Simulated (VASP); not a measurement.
# MoN2 (R3m) in VASP: further runs

Runs on MoN2. Level: PBE+D3(BJ). Tasks: single point.

Program: VASP 6.6.1. These are calculated values, not measurements. Logs are shortened: lines on timing, memory, paths and dates and some standing lists are left out, and cuts for length are marked.

### 1 The cell of the first run

It takes space group R3m (No. 160, trigonal). Conventional cell: a = 3.025 Å, b = 3.025 Å, c = 10.861 Å, α = 90.00°, β = 90.00°, γ = 120.00°. Within 2.6 Å of Mo (site symmetry 3m) lie 7 N at 1.95 to 2.43 Å. Within 2.7 Å of N (site symmetry 3m) lie 4 N at 2.05 to 2.35 Å and 4 Mo at 2.11 to 2.43 Å. Within 2.6 Å of N (site symmetry 3m) lie 3 Mo at 1.95 Å and 4 N at 2.05 to 2.35 Å.

### 2 Single point, PBE+D3(BJ) (9.56 Å³/atom)

The input, INCAR:

```
SYSTEM = MoN2
ALGO = Normal
EDIFF = 1E-6
ENCUT = 600
GGA = PE
GGA_COMPAT = .False.
ISIF = 2
ISMEAR = 0
IVDW = 12
LASPH = .True.
LCHARG = .True.
LELF = .True.
LREAL = .False.
LVHAR = .True.
LWAVE = .False.
NBANDS = 19
NELM = 120
PREC = Accurate
SIGMA = 0.1
```

The input, KPOINTS:

```
k-points
0
Gamma
  24 24 24
  0 0 0
```

The input, POSCAR:

```
MoN2
1.0
    1.5123036470      0.8731289166      3.6204854304
   -1.5123036470      0.8731289166      3.6204854304
    0.0000000000     -1.7462578364      3.6204854296
Mo N
1 2
Direct
    1.0080122238      0.0080122238      0.0080122238
    0.2315240639      0.2315240639      0.2315240639
    0.4204637123      0.4204637123      0.4204637123
```

Potentials or basis: VASP PAW PBE potentials, release 64 (Mo_sv, N).

On the command line:

```sh
$ cat potpaw_PBE.64/Mo_sv/POTCAR potpaw_PBE.64/N/POTCAR > POTCAR
$ mpirun -np 1 vasp_std > vasp.out
```

OUTCAR:

```text
SYSTEM = MoN2
   EDIFF = 1E-6
   ENCUT = 600
   GGA = PE
   ISIF = 2
   ISMEAR = 0
   IVDW = 12
   LASPH = .True.
   LREAL = .False.
   NELM = 120
   PREC = Accurate
 IVDW          = 12

 ion  position               nearest neighbor table
   1  0.008  0.008  0.008-   3 1.95   3 1.95   3 1.95   2 2.11   2 2.11   2 2.11   2 2.43
   2  0.232  0.232  0.232-   1 2.11   1 2.11   1 2.11   1 2.43
   3  0.420  0.420  0.420-   1 1.95   1 1.95   1 1.95

  LATTYP: Found a trigonal (rhomboedric) cell.
 ALAT       =     4.0196182875
 COS(alpha) =     0.7169009788

  Lattice vectors:

 A1 = (   1.5123036470,   0.8731289166,   3.6204854304)
 A2 = (  -1.5123036470,   0.8731289166,   3.6204854304)
 A3 = (   0.0000000000,  -1.7462578364,   3.6204854296)

Analysis of symmetry for initial positions (statically):
=====================================================================
 Subroutine PRICEL returns:
 Original cell was already a primitive cell.

 Routine SETGRP: Setting up the symmetry group for a
 trigonal (rhombohedral) supercell.

 Subroutine GETGRP returns: Found  6 space group operations
 (whereof  6 operations were pure point group operations)
 out of a pool of 12 trial point group operations.

The static configuration has the point symmetry C_3v.

Analysis of symmetry for dynamics (positions and initial velocities):
=====================================================================
 Subroutine PRICEL returns:
 Original cell was already a primitive cell.

 Routine SETGRP: Setting up the symmetry group for a
 trigonal (rhombohedral) supercell.

 Subroutine GETGRP returns: Found  6 space group operations
 (whereof  6 operations were pure point group operations)
 out of a pool of 12 trial point group operations.

The dynamic configuration has the point symmetry C_3v.

 Subroutine INISYM returns: Found  6 space group operations
 (whereof  6 operations are pure point group operations),
 and found     1 'primitive' translations

----------------------------------------------------------------------------------------

                                     Primitive cell

  volume of cell :      28.6837

  direct lattice vectors                    reciprocal lattice vectors
     1.512303647  0.873128917  3.620485430     0.330621434  0.190884374  0.092068685
    -1.512303647  0.873128917  3.620485430    -0.330621434  0.190884374  0.092068685
     0.000000000 -1.746257836  3.620485430     0.000000000 -0.381768748  0.092068685

  length of vectors
     4.019618288  4.019618288  4.019618287     0.392713661  0.392713661  0.392713661
[... 83 lines left out ...]
   EDIFF  = 0.1E-05   stopping-criterion for ELM
   LREAL  =      F    real-space projection
   EDIFFG = 0.1E-04   stopping-criterion for IOM
   NSW    =      0    number of steps for IOM
   IBRION =     -1    ionic relax: 0-MD 1-quasi-New 2-CG
   NFREE  =      0    steps in history (QN), initial steepest desc. (CG)
   ISIF   =      2    stress and relaxation
   ISYM   =      2    0-nonsym 1-usesym 2-fastsym
   POTIM  = 0.5000    time-step for ionic-motion
   TEBEG  =    0.0;   TEEND  =   0.0 temperature during run
   PSTRESS=    0.0 pullay stress
   NELECT =      24.0000    total number of electrons
   NUPDOWN=      -1.0000    fix difference up-down
   EMIN   =  10.00;   EMAX   =-10.00  energy-range for DOS
   EFERMI =   0.00;   METHOD = LEGACY
   ISMEAR =     0;   SIGMA  =   0.10  broadening in eV -4-tet -1-fermi 0-gaus
   EFERMI_NEDOS =   21; number of points for ismear=-14 and -15
   IALGO  =     38    algorithm
   IMIX   =      4    mixing-type and parameters
     AMIX     =   0.40;   BMIX     =  1.00
     AMIX_MAG =   1.60;   BMIX_MAG =  1.00
  volume/ion in A,a.u.               =       9.56        64.52
  Fermi-wavevector in a.u.,A,eV,Ry     =   1.542648  2.915182 32.378629  2.379762
  Thomas-Fermi vector in A             =   2.648423
   LORBIT       =      0    0 simple, 1 ext, 2 COOP (PROOUT), +10 PAW based schemes
   GGA     = PE    functional components
   LHFCALC =     F    Hartree Fock is set to
   AEXX    =    0.0000 exact exchange contribution
   IVDW    =    12    specifies the selected vdW correction
   LEPSILON=     F    determine dielectric tensor
   LRPA    =     F    only Hartree local field effects (RPA)
 non-spin polarized calculation
 Gauss-broadening in eV      SIGMA  =   0.10
  energy-cutoff  :      600.00
  volume of cell :       28.68
 maximum number of plane-waves:       975
   NGX = 17   NGY = 17   NGZ = 17

 number of electron      23.9999999 magnetization

 Free energy of the ion-electron system (eV)
  ---------------------------------------------------
  ext. energy  EPLUGINS =         0.00000000
  ---------------------------------------------------
  free energy    TOTEN  =       -26.02261837 eV

  energy without entropy =      -26.01761628  energy(sigma->0) =      -26.02011732

 E-fermi :  10.3355     XC(G=0): -12.9393

 val. band max:       10.3353270901   @ k =  -0.1667  -0.2083   0.1250
 cond. band min:      10.3361437808   @ k =  -0.4167   0.1667   0.0000
 fundamental gap:      0.0008166906
 Fermi energy:        10.3355343284

 k-point     1 :       0.0000    0.0000    0.0000
  band No.  band energies     occupation
      1     -51.8505      2.00000
      2     -25.9307      2.00000
      3     -25.7590      2.00000
      4     -25.7590      2.00000
      5      -7.7628      2.00000
      6      -1.8064      2.00000
[... 505 lines left out ...]
      6      -3.4717      2.00000
[... 11 lines left out ...]
     18      21.8859      0.00000
     19      23.0201      0.00000

 [... further k-points ...]

------------------------ aborting loop because EDIFF is reached ----------------------------------------

 Edisp (eV)   -1.00724

 E8    (eV) :    -0.3927

  FORCE on cell =-STRESS in cart. coord.  units (eV):
  Direction    XX          YY          ZZ          XY          YZ          ZX
  --------------------------------------------------------------------------------------
  -------------------------------------------------------------------------------------
  Total       3.46003     3.46003     3.40193     0.00000     0.00000     0.00000
  in kB     193.26563   193.26563   190.02075     0.00000     0.00000     0.00000
  external pressure =      192.18 kB  Pullay stress =        0.00 kB

 VOLUME and BASIS-vectors are now :
 -----------------------------------------------------------------------------
  energy-cutoff  :      600.00
  volume of cell :       28.68
      direct lattice vectors                 reciprocal lattice vectors
     1.512303647  0.873128917  3.620485430     0.330621434  0.190884374  0.092068685
    -1.512303647  0.873128917  3.620485430    -0.330621434  0.190884374  0.092068685
     0.000000000 -1.746257836  3.620485430     0.000000000 -0.381768748  0.092068685

 POSITION                                       TOTAL-FORCE (eV/Angst)
 -----------------------------------------------------------------------------------
      0.00000     -0.00000      0.08702         0.000000      0.000000     -0.006676
      0.00000     -0.00000      2.51469         0.000000      0.000000     -0.031586
      0.00000     -0.00000      4.56685         0.000000     -0.000000      0.038262
 -----------------------------------------------------------------------------------
    total drift:                               -0.000000      0.000000     -0.000496

  FREE ENERGIE OF THE ION-ELECTRON SYSTEM (eV)
  ---------------------------------------------------
  free  energy   TOTEN  =       -27.0298626366 eV

  energy  without entropy=      -27.0248605520  energy(sigma->0) =      -27.02736159
```

OSZICAR:

```text
N       E                     dE             d eps       ncg     rms          rms(c)
DAV:   1     0.186981215183E+03    0.18698E+03   -0.14966E+04 49926   0.144E+03
DAV:   2    -0.251092951006E+02   -0.21209E+03   -0.20586E+03 58553   0.398E+02
DAV:   3    -0.324076427056E+02   -0.72983E+01   -0.72114E+01 56166   0.746E+01
DAV:   4    -0.324515944986E+02   -0.43952E-01   -0.43938E-01 53510   0.611E+00
DAV:   5    -0.324518164423E+02   -0.22194E-03   -0.22194E-03 55238   0.430E-01    0.446E+01
DAV:   6    -0.306083614544E+02    0.18435E+01   -0.11739E+02 51391   0.532E+01    0.167E+01
DAV:   7    -0.261768326625E+02    0.44315E+01   -0.36324E+01 50197   0.346E+01    0.109E+01
DAV:   8    -0.260353997509E+02    0.14143E+00   -0.15794E+00 50245   0.887E+00    0.397E+00
DAV:   9    -0.260237217698E+02    0.11678E-01   -0.90500E-02 54451   0.240E+00    0.484E-01
DAV:  10    -0.260226001577E+02    0.11216E-02   -0.87840E-03 52927   0.809E-01    0.257E-01
DAV:  11    -0.260226310164E+02   -0.30859E-04   -0.20521E-03 50692   0.352E-01    0.106E-01
DAV:  12    -0.260226127308E+02    0.18286E-04   -0.22344E-04 54814   0.107E-01    0.270E-02
DAV:  13    -0.260226178533E+02   -0.51225E-05   -0.18390E-05 50629   0.369E-02    0.546E-03
DAV:  14    -0.260226183663E+02   -0.51300E-06   -0.15352E-06 35285   0.112E-02
   1 F= -.27029863E+02 E0= -.27027362E+02  d E =-.500208E-02
```

stdout:

```text
POSCAR found type information on POSCAR MoN
 POSCAR found :  2 types and       3 ions
 scaLAPACK will be used
 LDA part: xc-table for (Slater+PW92), standard interpolation
 POSCAR, INCAR and KPOINTS ok, starting setup
 FFT: planning ... GRIDC
 FFT: planning ... GRID_SOFT
 FFT: planning ... GRID
 WAVECAR not read
 entering main loop
```

It took 17 min on 1 thread of Intel Xeon 8259CL, shared host; peak memory 0.86 GiB.

Results:

```yaml
Free_energy: -27.0299 eV
Pressure: 19.2 GPa
Largest_force: 0.038 eV/Å
Band_gap_on_the_k_mesh: zero (bands 12 and 13 overlap by 3.04 eV)
Dispersion_energy_per_atom: -0.336 eV
```

Forces in eV/Å, atoms in the order of the input:
```
Mo   0.000  0.000 -0.007
N    0.000  0.000 -0.032
N    0.000  0.000  0.038
```

Caveat: the cell stands under pressure.

### 3 Single point, PBE+D3(BJ) (9.88 Å³/atom)

This run uses another cell than the first one, of 9.88 Å³/atom.

INCAR, as its differences from that of step 2:

```diff
@@ -10,6 +10,4 @@
 LASPH = .True.
-LCHARG = .True.
-LELF = .True.
+LCHARG = .False.
 LREAL = .False.
-LVHAR = .True.
 LWAVE = .False.
```

KPOINTS is that of step 2.

The input, POSCAR:

```
MoN2
1.0
    1.5228423209      0.8792134228      3.6882588142
   -1.5228423209      0.8792134228      3.6882588142
    0.0000000000     -1.7584268490      3.6882588133
Mo N
1 2
Direct
    1.0080511391      0.0080511391      0.0080511391
    0.2333388998      0.2333388998      0.2333388998
    0.4186099610      0.4186099610      0.4186099610
```

Potentials or basis: VASP PAW PBE potentials, release 64 (Mo_sv, N).

On the command line:

```sh
$ cat potpaw_PBE.64/Mo_sv/POTCAR potpaw_PBE.64/N/POTCAR > POTCAR
$ mpirun -np 1 vasp_std > vasp.out
```

Run time: 27 min. Hardware: 1 thread of Intel Xeon 8259CL, shared host; peak memory 0.91 GiB.

It converged, with:

| Quantity | Value |
| --- | --- |
| Free energy | -27.1192 eV |
| Pressure | 11.3 GPa |
| Largest force | 0.041 eV/Å |
| Band gap on the k mesh | zero (bands 12 and 13 overlap by 3.09 eV) |
| Dispersion energy per atom | -0.325 eV |

Forces in eV/Å, atoms in the order of the input:
```
Mo   0.000  0.000  0.001
N    0.000  0.000 -0.041
N    0.000  0.000  0.040
```

Stress tensor (GPa, compression positive):
```
11.45  0.00  0.00
 0.00 11.45  0.00
 0.00  0.00 10.98
```

Levels at points of the mesh, in eV from the Fermi level:
```
           k point  band 9  band 10  band 11  band 12  band 13  band 14  band 15  band 16
(0.00, 0.00, 0.00)   -6.27    -3.78    -3.78     1.98     2.24     2.65     2.65     4.83
(0.50, 0.00, 0.00)   -5.84    -3.83    -2.64     0.33     0.71     1.32     2.32     5.03
(0.50, 0.50, 0.00)   -4.88    -3.48    -2.69    -2.20     1.14     1.69     1.69     4.27
(0.50, 0.50, 0.50)   -3.83    -2.85    -2.85    -1.80     1.79     1.90     1.90     4.78
```

Caveat: the cell stands under pressure.
